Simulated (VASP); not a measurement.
A run of VASP 6.6.1 is set up as follows.

File INCAR:

```
SYSTEM = GeB26P27
PREC     = Accurate       ! precision mode
ENCUT    = 520            ! plane-wave cutoff, eV
EDIFF    = 1E-8           ! SCF threshold, eV
ISMEAR   = -1             ! smearing method
SIGMA    = 0.01           ! smearing width, eV
LREAL    = Auto         
LASPH    = .True.         ! aspherical terms in the spheres
NELM     = 150            ! most SCF steps
ALGO     = Normal         ! electronic algorithm
ISIF     = 2              ! what is computed and relaxed
LWAVE    = .False.        ! write WAVECAR
LCHARG   = .False.        ! write CHGCAR
ISPIN    = 2              ! spin polarisation
MAGMOM   = 1 0 0 0 0 0 0 0 0 0 0 0 0 0 0 0 0 0 0 0 0 0 0 0 0 0 0 0 0 0 0 0 0 0 0 0 0 0 0 0 0 0 0 0 0 0 0 0 0 0 0 0 0 0 ! initial moments
LORBIT   = 11             ! projections on sites
GGA      = PE             ! functional
LEFG     = .True.       
NBANDS   = 150            ! bands
LUSENCCL = .False.
```

The input KPOINTS:

```
regular mesh
0
Gamma
  3 3 3
  0 0 0
```

POSCAR

```
GeB26P27
1.0
    0.0000000000      6.8070000000      6.8070000000
    6.8070000000      0.0000000000      6.8070000000
    6.8070000000      6.8070000000      0.0000000000
Ge B P
1 26 27
Direct
    0.0000000000      0.0000000000      0.0000000000
    0.0000000000      0.0000000000      0.3333333333
    0.0000000000      0.0000000000      0.6666666667
    0.0000000000      0.3333333333      0.0000000000
    0.0000000000      0.3333333333      0.3333333333
    0.0000000000      0.3333333333      0.6666666667
    0.0000000000      0.6666666667      0.0000000000
    0.0000000000      0.6666666667      0.3333333333
    0.0000000000      0.6666666667      0.6666666667
    0.3333333333      0.0000000000      0.0000000000
    0.3333333333      0.0000000000      0.3333333333
    0.3333333333      0.0000000000      0.6666666667
    0.3333333333      0.3333333333      0.0000000000
    0.3333333333      0.3333333333      0.3333333333
    0.3333333333      0.3333333333      0.6666666667
    0.3333333333      0.6666666667      0.0000000000
    0.3333333333      0.6666666667      0.3333333333
    0.3333333333      0.6666666667      0.6666666667
    0.6666666667      0.0000000000      0.0000000000
    0.6666666667      0.0000000000      0.3333333333
    0.6666666667      0.0000000000      0.6666666667
    0.6666666667      0.3333333333      0.0000000000
    0.6666666667      0.3333333333      0.3333333333
    0.6666666667      0.3333333333      0.6666666667
    0.6666666667      0.6666666667      0.0000000000
    0.6666666667      0.6666666667      0.3333333333
    0.6666666667      0.6666666667      0.6666666667
    0.0833333333      0.0833333333      0.0833333333
    0.0833333333      0.0833333333      0.4166666667
    0.0833333333      0.0833333333      0.7500000000
    0.0833333333      0.4166666667      0.0833333333
    0.0833333333      0.4166666667      0.4166666667
    0.0833333333      0.4166666667      0.7500000000
    0.0833333333      0.7500000000      0.0833333333
    0.0833333333      0.7500000000      0.4166666667
    0.0833333333      0.7500000000      0.7500000000
    0.4166666667      0.0833333333      0.0833333333
    0.4166666667      0.0833333333      0.4166666667
    0.4166666667      0.0833333333      0.7500000000
    0.4166666667      0.4166666667      0.0833333333
    0.4166666667      0.4166666667      0.4166666667
    0.4166666667      0.4166666667      0.7500000000
    0.4166666667      0.7500000000      0.0833333333
    0.4166666667      0.7500000000      0.4166666667
    0.4166666667      0.7500000000      0.7500000000
    0.7500000000      0.0833333333      0.0833333333
    0.7500000000      0.0833333333      0.4166666667
    0.7500000000      0.0833333333      0.7500000000
    0.7500000000      0.4166666667      0.0833333333
    0.7500000000      0.4166666667      0.4166666667
    0.7500000000      0.4166666667      0.7500000000
    0.7500000000      0.7500000000      0.0833333333
    0.7500000000      0.7500000000      0.4166666667
    0.7500000000      0.7500000000      0.7500000000
```

Potentials or basis: VASP PAW PBE potentials, release 64 (Ge_d, B, P).

The run is started by

```console
$ cat potpaw_PBE.64/Ge_d/POTCAR potpaw_PBE.64/B/POTCAR potpaw_PBE.64/P/POTCAR > POTCAR
$ mpirun -np 1 vasp_std > vasp.out
```

(1) What does it give for the net moment?

(2) What does it give for the pressure?

(3) Estimate the largest force.

Answers

(1) 0.00 μB per cell.

(2) 6.5 GPa.

(3) 8.310 eV/Å.

Caveat: without QUAD_EFG the Cq values of the log hold for a quadrupole moment of 1 mb, not for the nuclei.

Time and hardware: the VASP run behind this (54 atoms in its input) needed 1.9 min of wall time on one NVIDIA H100 GPU, with one MPI rank of Intel Xeon 8481C. The host was shared with other jobs.
